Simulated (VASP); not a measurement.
# LiNbO3 (R-3) in VASP: further runs

The runs below take LiNbO3 through single point, with LDA.

All numbers are computed with VASP 6.6.1; they aren't measurements. Logs are shortened: lines on timing, memory, paths and dates and some standing lists are left out, and cuts for length are marked.

**1. The cell of the first run**

The structure is trigonal, space group R-3 (No. 148). Conventional cell: a = 5.112 Å, b = 5.112 Å, c = 13.623 Å, α = 90.00°, β = 90.00°, γ = 120.00°. Li (site symmetry 3) has 6 O at 2.06 to 2.16 Å within 2.7 Å. Within 2.5 Å of Nb (site symmetry 3) lie 6 O at 1.87 to 2.09 Å. O (site symmetry 1) has 2 Nb at 1.87 to 2.09 Å and 2 Li at 2.06 to 2.16 Å and 3 O at 2.58 to 2.68 Å within 2.7 Å.

**2. Single point, LDA (10.28 Å³/atom)**

File INCAR:

```
ALGO = Normal
EDIFF = 1E-7
ENCUT = 520
ISIF = 2
ISMEAR = 0
LASPH = T
LCHARG = F
LREAL = F
LWAVE = F
NBANDS = 45
NELM = 60
PREC = Accurate
SIGMA = 0.02
```

File KPOINTS:

```
k-points
0
Gamma
  6 6 6
```

File POSCAR:

```
LiNbO3
1.0
    2.5558385694      1.4756140861      4.5410174495
   -2.5558385694      1.4756140861      4.5410174495
    0.0000000000     -2.9512281722      4.5410174495
Li Nb O
2 2 6
Direct
    0.3568555044      0.3568555044      0.3568555044
    0.6431444956      0.6431444956      0.6431444956
    0.1433519125      0.1433519125      0.1433519125
    0.8566480875      0.8566480875      0.8566480875
    0.5597887738      0.9552327243      0.2245685706
    0.2245685706      0.5597887738      0.9552327243
    0.9552327243      0.2245685706      0.5597887738
    0.4402112262      0.0447672757      0.7754314294
    0.7754314294      0.4402112262      0.0447672757
    0.0447672757      0.7754314294      0.4402112262
```

Potentials or basis: VASP PAW LDA potentials, release 64 (Li_sv, Nb_sv, O).

Run with:

```console
$ cat potpaw_LDA.64/Li_sv/POTCAR potpaw_LDA.64/Nb_sv/POTCAR potpaw_LDA.64/O/POTCAR > POTCAR
$ mpirun -np 1 vasp_std > vasp.out
```

OUTCAR:

```text
EDIFF = 1E-7
   ENCUT = 520
   ISIF = 2
   ISMEAR = 0
   LASPH = T
   LREAL = F
   NELM = 60
   PREC = Accurate

 ion  position               nearest neighbor table
   1  0.357  0.357  0.357-  10 2.06   8 2.06   9 2.06   5 2.16   6 2.16   7 2.16
   2  0.643  0.643  0.643-   7 2.06   5 2.06   6 2.06   8 2.16   9 2.16  10 2.16
   3  0.143  0.143  0.143-   9 1.87   8 1.87  10 1.87   5 2.09   6 2.09   7 2.09   4 3.02   4 3.02
                             4 3.02
   4  0.857  0.857  0.857-   6 1.87   5 1.87   7 1.87   8 2.09   9 2.09  10 2.09   3 3.02   3 3.02
                             3 3.02
   5  0.560  0.955  0.225-   4 1.87   2 2.06   3 2.09   1 2.16
   6  0.225  0.560  0.955-   4 1.87   2 2.06   3 2.09   1 2.16
   7  0.955  0.225  0.560-   4 1.87   2 2.06   3 2.09   1 2.16
   8  0.440  0.045  0.775-   3 1.87   1 2.06   4 2.09   2 2.16
   9  0.775  0.440  0.045-   3 1.87   1 2.06   4 2.09   2 2.16
  10  0.045  0.775  0.440-   3 1.87   1 2.06   4 2.09   2 2.16

  LATTYP: Found a trigonal (rhomboedric) cell.
 ALAT       =     5.4157720780
 COS(alpha) =     0.5545734732

  Lattice vectors:

 A1 = (   2.5558385694,   1.4756140861,   4.5410174495)
 A2 = (  -2.5558385694,   1.4756140861,   4.5410174495)
 A3 = (   0.0000000000,  -2.9512281722,   4.5410174495)

Analysis of symmetry for initial positions (statically):
=====================================================================
 Subroutine PRICEL returns:
 Original cell was already a primitive cell.

 Routine SETGRP: Setting up the symmetry group for a
 trigonal (rhombohedral) supercell.

 Subroutine GETGRP returns: Found  6 space group operations
 (whereof  6 operations were pure point group operations)
 out of a pool of 12 trial point group operations.

The static configuration has the point symmetry S_6 .

Analysis of symmetry for dynamics (positions and initial velocities):
=====================================================================
 Subroutine PRICEL returns:
 Original cell was already a primitive cell.

 Routine SETGRP: Setting up the symmetry group for a
 trigonal (rhombohedral) supercell.

 Subroutine GETGRP returns: Found  6 space group operations
 (whereof  6 operations were pure point group operations)
 out of a pool of 12 trial point group operations.

The dynamic configuration has the point symmetry S_6 .

 Subroutine INISYM returns: Found  6 space group operations
 (whereof  6 operations are pure point group operations),
 and found     1 'primitive' translations

----------------------------------------------------------------------------------------
[... 121 lines left out ...]
   NUPDOWN=      -1.0000    fix difference up-down
   EMIN   =  10.00;   EMAX   =-10.00  energy-range for DOS
   EFERMI =   0.00;   METHOD = LEGACY
   ISMEAR =     0;   SIGMA  =   0.02  broadening in eV -4-tet -1-fermi 0-gaus
   EFERMI_NEDOS =   21; number of points for ismear=-14 and -15
   IALGO  =     38    algorithm
   IMIX   =      4    mixing-type and parameters
     AMIX     =   0.40;   BMIX     =  1.00
     AMIX_MAG =   1.60;   BMIX_MAG =  1.00
  volume/ion in A,a.u.               =      10.28        69.34
  Fermi-wavevector in a.u.,A,eV,Ry     =   1.426618  2.695916 27.691093  2.035238
  Thomas-Fermi vector in A             =   2.546875
   LORBIT       =      0    0 simple, 1 ext, 2 COOP (PROOUT), +10 PAW based schemes
   GGA     = CA    functional components
   LHFCALC =     F    Hartree Fock is set to
   AEXX    =    0.0000 exact exchange contribution
   IVDW    =     0    specifies the selected vdW correction
   LEPSILON=     F    determine dielectric tensor
   LRPA    =     F    only Hartree local field effects (RPA)
 non-spin polarized calculation
 Gauss-broadening in eV      SIGMA  =   0.02
  energy-cutoff  :      520.00
  volume of cell :      102.76
 maximum number of plane-waves:      2795
   NGX = 21   NGY = 21   NGZ = 21

 number of electron      67.9999995 magnetization

 Free energy of the ion-electron system (eV)
  ---------------------------------------------------
  ext. energy  EPLUGINS =         0.00000000
  ---------------------------------------------------
  free energy    TOTEN  =       -87.14684704 eV

  energy without entropy =      -87.14684704  energy(sigma->0) =      -87.14684704

 E-fermi :   3.5923     XC(G=0): -11.4782

 val. band max:        3.4641826869   @ k =  -0.3333  -0.3333   0.1667
 cond. band min:       7.3922803981   @ k =  -0.3333   0.1667   0.1667
 fundamental gap:      3.9280977112
 Fermi energy:         3.5923090055

 k-point     1 :       0.0000    0.0000    0.0000
  band No.  band energies     occupation
      1     -50.1212      2.00000
      2     -50.0107      2.00000
      3     -37.5594      2.00000
      4     -37.5431      2.00000
      5     -26.8944      2.00000
      6     -26.8944      2.00000
[... 1141 lines left out ...]
     44      12.3472      0.00000
     45      12.7364      0.00000

 [... further k-points ...]

------------------------ aborting loop because EDIFF is reached ----------------------------------------

  FORCE on cell =-STRESS in cart. coord.  units (eV):
  Direction    XX          YY          ZZ          XY          YZ          ZX
  --------------------------------------------------------------------------------------
  -------------------------------------------------------------------------------------
  Total        2.1183432      2.1183432      1.9779049     -0.0000000      0.0000000     -0.0000000
  in kB       33.0290641     33.0290641     30.8393597     -0.0000005      0.0000000     -0.0000000
  external PRESSURE =      32.2991627 kB  Pullay stress =       0.0000000 kB

 VOLUME and BASIS-vectors are now :
 -----------------------------------------------------------------------------
  energy-cutoff  :      520.00
  volume of cell :      102.76
      direct lattice vectors                 reciprocal lattice vectors
     2.555838569  1.475614086  4.541017449     0.195630509  0.112947327  0.073404988
    -2.555838569  1.475614086  4.541017449    -0.195630509  0.112947327  0.073404988
     0.000000000 -2.951228172  4.541017449     0.000000000 -0.225894654  0.073404988

 POSITION                                       TOTAL-FORCE (eV/Angst)
 -----------------------------------------------------------------------------------
      0.00000      0.00000      4.86146         0.000000     -0.000000      0.003594
      0.00000      0.00000      8.76159         0.000000     -0.000000     -0.003594
      0.00000      0.00000      1.95289         0.000000     -0.000000      0.040733
      0.00000      0.00000     11.67016         0.000000     -0.000000     -0.040733
     -1.01069      1.57283      7.89951        -0.015184     -0.040295      0.028691
     -0.85677     -1.66170      7.89951         0.042488      0.006998      0.028691
      1.86746      0.08887      7.89951        -0.027305      0.033297      0.028691
      1.01069     -1.57283      5.72354         0.015184      0.040295     -0.028691
      0.85677      1.66170      5.72354        -0.042488     -0.006998     -0.028691
     -1.86746     -0.08887      5.72354         0.027305     -0.033297     -0.028691
 -----------------------------------------------------------------------------------
    total drift:                                0.000000      0.000000     -0.000000

  FREE ENERGIE OF THE ION-ELECTRON SYSTEM (eV)
  ---------------------------------------------------
  free  energy   TOTEN  =       -87.1468470352 eV

  energy  without entropy=      -87.1468470352  energy(sigma->0) =      -87.14684704
```

OSZICAR:

```text
N       E                     dE             d eps       ncg     rms          rms(c)
DAV:   1     0.784249692705E+03    0.78425E+03   -0.36543E+04  3608   0.161E+03
DAV:   2    -0.272035228746E+02   -0.81145E+03   -0.78112E+03  4710   0.592E+02
DAV:   3    -0.992449788389E+02   -0.72041E+02   -0.71588E+02  5976   0.161E+02
DAV:   4    -0.104336448809E+03   -0.50915E+01   -0.50777E+01  6648   0.324E+01
DAV:   5    -0.104676365936E+03   -0.33992E+00   -0.33982E+00  5328   0.705E+00    0.275E+01
DAV:   6    -0.875655328404E+02    0.17111E+02   -0.74181E+01  5352   0.553E+01    0.982E+00
DAV:   7    -0.872476984967E+02    0.31783E+00   -0.89384E+00  6112   0.185E+01    0.608E+00
DAV:   8    -0.871529543214E+02    0.94744E-01   -0.78282E-01  5840   0.610E+00    0.166E+00
DAV:   9    -0.871462553675E+02    0.66990E-02   -0.10955E-01  6016   0.248E+00    0.816E-01
DAV:  10    -0.871468430982E+02   -0.58773E-03   -0.20621E-02  4464   0.878E-01    0.950E-02
DAV:  11    -0.871468294089E+02    0.13689E-04   -0.18536E-03  5648   0.290E-01    0.472E-02
DAV:  12    -0.871468425233E+02   -0.13114E-04   -0.14013E-04  6408   0.781E-02    0.245E-02
DAV:  13    -0.871468474479E+02   -0.49246E-05   -0.99808E-06  5520   0.205E-02    0.617E-03
DAV:  14    -0.871468470172E+02    0.43069E-06   -0.27190E-06  6528   0.139E-02    0.141E-03
DAV:  15    -0.871468470352E+02   -0.18065E-07   -0.30486E-07  3976   0.342E-03
   1 F= -.87146847E+02 E0= -.87146847E+02  d E =-.470244E-21
```

It took 2 min on 1 thread of Intel Xeon 6975P-C (Granite Rapids), shared host; peak memory 0.29 GiB.

Results:

```
Free energy            : -87.1468 eV
Largest force          : 0.052 eV/Å
Band gap on the k mesh : 3.93 eV (least direct gap 3.94 eV)
```

Forces in eV/Å, atoms in the order of the input:
```
Li   0.000  0.000  0.004
Li   0.000  0.000 -0.004
Nb   0.000  0.000  0.041
Nb   0.000  0.000 -0.041
O   -0.015 -0.040  0.029
O    0.042  0.007  0.029
O   -0.027  0.033  0.029
O    0.015  0.040 -0.029
O   -0.042 -0.007 -0.029
O    0.027 -0.033 -0.029
```

Caveat: the cutoff is under 1.25 times the usual one of these potentials, so pressure, stress and relaxed cells hold a basis-set (Pulay) error.

**3. Single point, LDA**

This run uses another cell than the first one, of 10.59 Å³/atom.

File INCAR:

```
PREC = Accurate ; ENCUT = 520
EDIFF = 1E-6 ; ISMEAR = 0
SIGMA = 0.02 ; LREAL = False
LASPH = True ; NELM = 80
ALGO = Normal ; ISIF = 2
LWAVE = False ; LCHARG = False
NBANDS = 45
```

File KPOINTS:

```
Automatic mesh
0
Gamma
  6 6 6
```

File POSCAR:

```
LiNbO3
1.0
    2.5728411281      1.4854305179      4.6197910884
   -2.5728411281      1.4854305179      4.6197910884
    0.0000000000     -2.9708610357      4.6197910884
Li Nb O
2 2 6
Direct
    0.3567149619      0.3567149619      0.3567149619
    0.6432850381      0.6432850381      0.6432850381
    0.1441165762      0.1441165762      0.1441165762
    0.8558834238      0.8558834238      0.8558834238
    0.5602157488      0.9564036787      0.2200141858
    0.2200141858      0.5602157488      0.9564036787
    0.9564036787      0.2200141858      0.5602157488
    0.4397842512      0.0435963213      0.7799858142
    0.7799858142      0.4397842512      0.0435963213
    0.0435963213      0.7799858142      0.4397842512
```

Potentials or basis: VASP PAW LDA potentials, release 64 (Li_sv, Nb_sv, O).

Run with:

```console
$ cat potpaw_LDA.64/Li_sv/POTCAR potpaw_LDA.64/Nb_sv/POTCAR potpaw_LDA.64/O/POTCAR > POTCAR
$ mpirun -np 1 vasp_std > vasp.out
```

Wall time 1.9 min (1 thread of Intel Xeon 6975P-C (Granite Rapids), shared host); peak memory 0.3 GiB.

The run converged. Its results:

| Quantity | Value |
| --- | --- |
| Free energy | -87.1796 eV |
| Largest force | 0.051 eV/Å |
| Band gap on the k mesh | 3.94 eV (least direct gap 3.95 eV) |

Forces in eV/Å, atoms in the order of the input:
```
Li   0.000  0.000 -0.003
Li   0.000  0.000  0.003
Nb   0.000  0.000  0.034
Nb   0.000  0.000 -0.034
O   -0.014 -0.038  0.030
O    0.040  0.007  0.030
O   -0.026  0.032  0.030
O    0.014  0.038 -0.030
O   -0.040 -0.007 -0.030
O    0.026 -0.032 -0.030
```

Levels at points of the mesh, in eV from the valence-band top:
```csv
k point,band 30,band 31,band 32,band 33,band 34,band 35,band 36,band 37,band 38,band 39
"(0.00, 0.00, 0.00)",-0.57,-0.47,-0.33,-0.22,-0.22,4.38,4.76,4.87,4.87,5.18
"(0.50, 0.00, 0.00)",-0.66,-0.40,-0.26,-0.18,-0.13,3.97,4.05,4.77,4.97,5.43
"(0.50, 0.50, 0.00)",-0.83,-0.40,-0.33,-0.23,-0.08,3.96,4.47,4.76,4.95,5.41
"(0.50, 0.50, 0.50)",-0.46,-0.37,-0.37,-0.33,-0.33,4.35,4.91,4.91,5.11,5.20
```

Caveat: the cutoff is under 1.25 times the usual one of these potentials, so pressure, stress and relaxed cells hold a basis-set (Pulay) error. A k mesh can miss the band edges.
